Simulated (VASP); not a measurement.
# TiW3C4 (P4/mmm) in VASP: relaxation of cell and atoms with PBE

Aim: the relaxation of cell and atoms of TiW3C4 with PBE.

All numbers are computed with VASP 6.6.1; they aren't measurements. Logs are shortened: lines on timing, memory, paths and dates and some standing lists are left out, and cuts for length are marked.

## (1) The cell of the first run

It takes space group P4/mmm (No. 123, tetragonal). Conventional cell: a = 3.092 Å, b = 3.092 Å, c = 8.689 Å, α = 90.00°, β = 90.00°, γ = 90.00°. Ti (site symmetry 4/mmm) has 6 C at 2.15 to 2.19 Å within 2.8 Å. Within 2.8 Å of W (site symmetry 4mm) lie 6 C at 2.12 to 2.23 Å. W (site symmetry 4/mmm) has 6 C at 2.19 Å within 2.9 Å. C (site symmetry 4/mmm) has 6 W at 2.19 to 2.23 Å within 2.9 Å. C (site symmetry 4mm) has 1 Ti at 2.15 Å and 5 W at 2.19 Å within 2.8 Å. Within 2.8 Å of C (site symmetry 4/mmm) lie 2 W at 2.12 Å and 4 Ti at 2.19 Å.

## (2) Relaxation of cell and atoms, PBE

INCAR reads:

```
SYSTEM = TiW3C4
ALGO = Normal
EDIFF = 1E-7
EDIFFG = -0.01
ENCUT = 600
GGA = PE
GGA_COMPAT = .FALSE.
IBRION = 2
ISIF = 3
ISMEAR = 0
LASPH = .TRUE.
LCHARG = .FALSE.
LREAL = .FALSE.
LWAVE = .FALSE.
NELM = 120
NELMIN = 4
NSW = 100
PREC = Accurate
SIGMA = 0.1
```

KPOINTS reads:

```
k-points
0
G
  12 12 6
  0 0 0
```

POSCAR reads:

```
TiW3C4
1.0
    3.0917458598      0.0000000000      0.0000000000
    0.0000000000      3.0917458598      0.0000000000
    0.0000000000      0.0000000000      8.6889730069
Ti W C
1 3 4
Direct
    0.5000000000      0.5000000000      0.5000000000
    0.0000000000      0.0000000000      0.7436229870
    0.5000000000      0.5000000000      0.0000000000
    0.0000000000      0.0000000000      0.2563770130
    0.0000000000      0.0000000000      0.0000000000
    0.5000000000      0.5000000000      0.2525030495
    0.0000000000      0.0000000000      0.5000000000
    0.5000000000      0.5000000000      0.7474969505
```

Potentials or basis: VASP PAW PBE potentials, release 64 (Ti_sv, W_sv, C).

Started as:

```sh
$ cat potpaw_PBE.64/Ti_sv/POTCAR potpaw_PBE.64/W_sv/POTCAR potpaw_PBE.64/C/POTCAR > POTCAR
$ mpirun -np 1 vasp_std > vasp.out
```

OUTCAR:

```text
SYSTEM = TiW3C4
   EDIFF = 1E-7
   EDIFFG = -0.01
   ENCUT = 600
   GGA = PE
   IBRION = 2
   ISIF = 3
   ISMEAR = 0
   LASPH = .TRUE.
   LREAL = .FALSE.
   NELM = 120
   NELMIN = 4
   NSW = 100
   PREC = Accurate

 ion  position               nearest neighbor table
   1  0.500  0.500  0.500-   6 2.15   8 2.15   7 2.19   7 2.19   7 2.19   7 2.19   4 3.04   4 3.04
                             2 3.04   4 3.04   2 3.04   2 3.04   4 3.04   2 3.04
   2  0.000  0.000  0.744-   7 2.12   8 2.19   8 2.19   8 2.19   8 2.19   5 2.23   1 3.04   1 3.04
                             1 3.04   1 3.04   3 3.12   3 3.12   3 3.12   3 3.12
   3  0.500  0.500  0.000-   5 2.19   5 2.19   5 2.19   5 2.19   8 2.19   6 2.19   4 3.12   4 3.12
                             2 3.12   4 3.12   2 3.12   2 3.12   4 3.12   2 3.12
   4  0.000  0.000  0.256-   7 2.12   6 2.19   6 2.19   6 2.19   6 2.19   5 2.23   1 3.04   1 3.04
                             1 3.04   1 3.04   3 3.12   3 3.12   3 3.12   3 3.12
   5  0.000  0.000  0.000-   3 2.19   3 2.19   3 2.19   3 2.19   4 2.23   2 2.23
   6  0.500  0.500  0.253-   1 2.15   4 2.19   4 2.19   4 2.19   4 2.19   3 2.19
   7  0.000  0.000  0.500-   2 2.12   4 2.12   1 2.19   1 2.19   1 2.19   1 2.19
   8  0.500  0.500  0.747-   1 2.15   2 2.19   2 2.19   2 2.19   2 2.19   3 2.19

  LATTYP: Found a simple tetragonal cell.
 ALAT       =     3.0917458598
 C/A-ratio  =     2.8103775022

  Lattice vectors:

 A1 = (   3.0917458598,   0.0000000000,   0.0000000000)
 A2 = (   0.0000000000,   3.0917458598,   0.0000000000)
 A3 = (   0.0000000000,   0.0000000000,   8.6889730069)

Analysis of symmetry for initial positions (statically):
=====================================================================
 Subroutine PRICEL returns:
 Original cell was already a primitive cell.

 Routine SETGRP: Setting up the symmetry group for a
 simple tetragonal supercell.

 Subroutine GETGRP returns: Found 16 space group operations
 (whereof 16 operations were pure point group operations)
 out of a pool of 16 trial point group operations.

The static configuration has the point symmetry D_4h.

Analysis of symmetry for dynamics (positions and initial velocities):
=====================================================================
 Subroutine PRICEL returns:
 Original cell was already a primitive cell.

 Routine SETGRP: Setting up the symmetry group for a
 simple tetragonal supercell.

 Subroutine GETGRP returns: Found 16 space group operations
 (whereof 16 operations were pure point group operations)
 out of a pool of 16 trial point group operations.

The dynamic configuration has the point symmetry D_4h.

[... 116 lines left out ...]
   ISIF   =      3    stress and relaxation
   ISYM   =      2    0-nonsym 1-usesym 2-fastsym
   POTIM  = 0.5000    time-step for ionic-motion
   TEBEG  =    0.0;   TEEND  =   0.0 temperature during run
   PSTRESS=    0.0 pullay stress
   NELECT =      70.0000    total number of electrons
   NUPDOWN=      -1.0000    fix difference up-down
   EMIN   =  10.00;   EMAX   =-10.00  energy-range for DOS
   EFERMI =   0.00;   METHOD = LEGACY
   ISMEAR =     0;   SIGMA  =   0.10  broadening in eV -4-tet -1-fermi 0-gaus
   EFERMI_NEDOS =   21; number of points for ismear=-14 and -15
   IALGO  =     38    algorithm
   IMIX   =      4    mixing-type and parameters
     AMIX     =   0.40;   BMIX     =  1.00
     AMIX_MAG =   1.60;   BMIX_MAG =  1.00
  volume/ion in A,a.u.               =      10.38        70.06
  Fermi-wavevector in a.u.,A,eV,Ry     =   1.546377  2.922230 32.535383  2.391283
  Thomas-Fermi vector in A             =   2.651622
   LORBIT       =      0    0 simple, 1 ext, 2 COOP (PROOUT), +10 PAW based schemes
   GGA     = PE    functional components
   LHFCALC =     F    Hartree Fock is set to
   AEXX    =    0.0000 exact exchange contribution
   IVDW    =     0    specifies the selected vdW correction
   LEPSILON=     F    determine dielectric tensor
   LRPA    =     F    only Hartree local field effects (RPA)
 conjugate gradient relaxation of ions
 non-spin polarized calculation
 Gauss-broadening in eV      SIGMA  =   0.10
  energy-cutoff  :      600.00
  volume of cell :       83.06
 maximum number of plane-waves:      2808
 NGX is ok and might be reduce to    28

--------------------------------------- Ionic step        1  -------------------------------------------

 number of electron      69.9999998 magnetization

 Free energy of the ion-electron system (eV)
  ---------------------------------------------------
  ext. energy  EPLUGINS =         0.00000000
  ---------------------------------------------------
  free energy    TOTEN  =       -84.04555661 eV

  energy without entropy =      -84.02524578  energy(sigma->0) =      -84.03540119

------------------------ aborting loop because EDIFF is reached ----------------------------------------

  FORCE on cell =-STRESS in cart. coord.  units (eV):
  Direction    XX          YY          ZZ          XY          YZ          ZX
  --------------------------------------------------------------------------------------
  -------------------------------------------------------------------------------------
  Total        0.1452005      0.1452005      0.4141173      0.0000000     -0.0000000      0.0000000
  in kB        2.8009330      2.8009330      7.9883665      0.0000000     -0.0000000      0.0000000
  external PRESSURE =       4.5300775 kB  Pullay stress =       0.0000000 kB
[... 197 lines left out ...]
--------------------------------------- Ionic step        6  -------------------------------------------

 number of electron      69.9999997 magnetization

 Free energy of the ion-electron system (eV)
  ---------------------------------------------------
  ext. energy  EPLUGINS =         0.00000000
  ---------------------------------------------------
  free energy    TOTEN  =       -84.04652279 eV

  energy without entropy =      -84.02554826  energy(sigma->0) =      -84.03603553

 E-fermi :  11.8940     XC(G=0): -13.4950

 val. band max:       11.8778374109   @ k =   0.3333   0.3333   0.3333
 cond. band min:      11.8957575368   @ k =   0.3333   0.1667   0.1667
 fundamental gap:      0.0179201260
 Fermi energy:        11.8939512503

 k-point     1 :       0.0000    0.0000    0.0000
  band No.  band energies     occupation
      1     -63.4689      2.00000
      2     -63.4342      2.00000
      3     -63.4274      2.00000
      4     -45.4803      2.00000
      5     -27.8885      2.00000
      6     -27.6856      2.00000
[... 1069 lines left out ...]
     41      14.2696      0.00000
     42      14.4060      0.00000

 [... further k-points ...]
[... 5 lines left out ...]
  --------------------------------------------------------------------------------------
  -------------------------------------------------------------------------------------
  Total       -0.0429728     -0.0429728      0.0222733      0.0000000      0.0000000      0.0000000
  in kB       -0.8275871     -0.8275871      0.4289479      0.0000000      0.0000000      0.0000000
  external PRESSURE =      -0.4087421 kB  Pullay stress =       0.0000000 kB
[... 23 lines left out ...]
  FREE ENERGIE OF THE ION-ELECTRON SYSTEM (eV)
  ---------------------------------------------------
  free  energy   TOTEN  =       -84.0465227920 eV

  energy  without entropy=      -84.0255482644  energy(sigma->0) =      -84.03603553

 reached required accuracy - stopping structural energy minimisation
```

CONTCAR:

```text
TiW3C4
   1.00000000000000
     3.0923686158698929    0.0000000000000000    0.0000000000000000
     0.0000000000000000    3.0923686158698929   -0.0000000000000000
     0.0000000000000000    0.0000000000000000    8.6997836341505135
  Ti              W               C
     1     3     4
Direct
     0.5000000000000000    0.5000000000000000    0.5000000000000000
     0.0000000000000000    0.0000000000000000    0.7426860970250562
     0.5000000000000000    0.5000000000000000    1.0000000000000000
     0.0000000000000000    0.0000000000000000    0.2573139029749438
     1.0000000000000000    1.0000000000000000    1.0000000000000000
     0.5000000000000000    0.5000000000000000    0.2524986397407214
     1.0000000000000000    1.0000000000000000    0.5000000000000000
     0.5000000000000000    0.5000000000000000    0.7475013602592785

  0.00000000E+00  0.00000000E+00  0.00000000E+00
  0.00000000E+00  0.00000000E+00  0.00000000E+00
  0.00000000E+00  0.00000000E+00  0.00000000E+00
  0.00000000E+00  0.00000000E+00  0.00000000E+00
  0.00000000E+00  0.00000000E+00  0.00000000E+00
  0.00000000E+00  0.00000000E+00  0.00000000E+00
  0.00000000E+00  0.00000000E+00  0.00000000E+00
  0.00000000E+00  0.00000000E+00  0.00000000E+00
```

Run time: 74 min. Hardware: 1 thread of Oxide Virtual Turin-like, shared host; peak memory 0.49 GiB.

Results:

```yaml
Free_energy: -84.0465 eV
Relaxed_volume: 10.40 Å³/atom
Relaxed_cell: a = 3.092 Å, b = 3.092 Å, c = 8.700 Å, α = 90.00°, β = 90.00°, γ = 90.00°
Space_group_after_relaxing_to_0.1_Å: P4/mmm (No. 123)
Energy_gained_by_relaxing: 0.1 meV/atom
Ionic_steps: 6
Pressure_after_relaxing: 0.0 GPa
Largest_force_after_relaxing: 0.006 eV/Å
Band_gap_on_the_k_mesh: zero (bands 35 and 36 overlap by 2.93 eV)
```

Forces on the atoms (eV/Å):
```
Ti   0.000  0.000  0.000
W    0.000  0.000  0.006
W    0.000  0.000  0.000
W    0.000  0.000 -0.006
C    0.000  0.000  0.000
C    0.000  0.000  0.003
C    0.000  0.000  0.000
C    0.000  0.000 -0.003
```

Step by step:
```
step  energy change (eV)  largest force (eV/Å)  pressure (GPa)  volume (Å³)
   1              0.0000                0.0898            0.45        83.06
   2             -0.0001                0.0510           -0.95        83.41
   3             -0.0005                0.0691           -0.29        83.24
   4             -0.0009                0.0124            0.03        83.17
   5             -0.0009                0.0100            0.05        83.17
   6             -0.0010                0.0059           -0.04        83.19
```

Final structure:
```
Ti W C
1.0
     3.09237    0.00000    0.00000
     0.00000    3.09237    0.00000
     0.00000    0.00000    8.69978
Ti W C
1 3 4
Direct
  0.50000 0.50000 0.50000
  0.00000 0.00000 0.74269
  0.50000 0.50000 0.00000
  0.00000 0.00000 0.25731
  0.00000 0.00000 0.00000
  0.50000 0.50000 0.25250
  0.00000 0.00000 0.50000
  0.50000 0.50000 0.74750
```

Levels at points of the mesh, in eV from the Fermi level:
```tsv
k point	band 32	band 33	band 34	band 35	band 36	band 37	band 38	band 39
(0.00, 0.00, 0.00)	-2.04	-1.77	-1.77	-1.08	-0.64	-0.64	-0.61	-0.59
(0.50, 0.00, 0.00)	-4.15	-0.20	0.13	1.32	1.33	1.39	1.58	1.72
(0.50, 0.50, 0.00)	-2.15	-2.14	-1.94	0.87	0.87	1.13	1.13	1.20
(0.00, 0.00, 0.50)	-2.30	-2.30	-2.09	-2.09	-1.18	-0.54	-0.16	0.38
(0.50, 0.00, 0.50)	-4.24	0.35	0.44	0.75	0.92	1.11	1.23	1.45
(0.50, 0.50, 0.50)	-3.52	-1.32	-1.32	-0.71	-0.71	2.11	2.11	2.39
```

Caveat: spin-orbit coupling is left out, which moves the levels of the heavy elements.
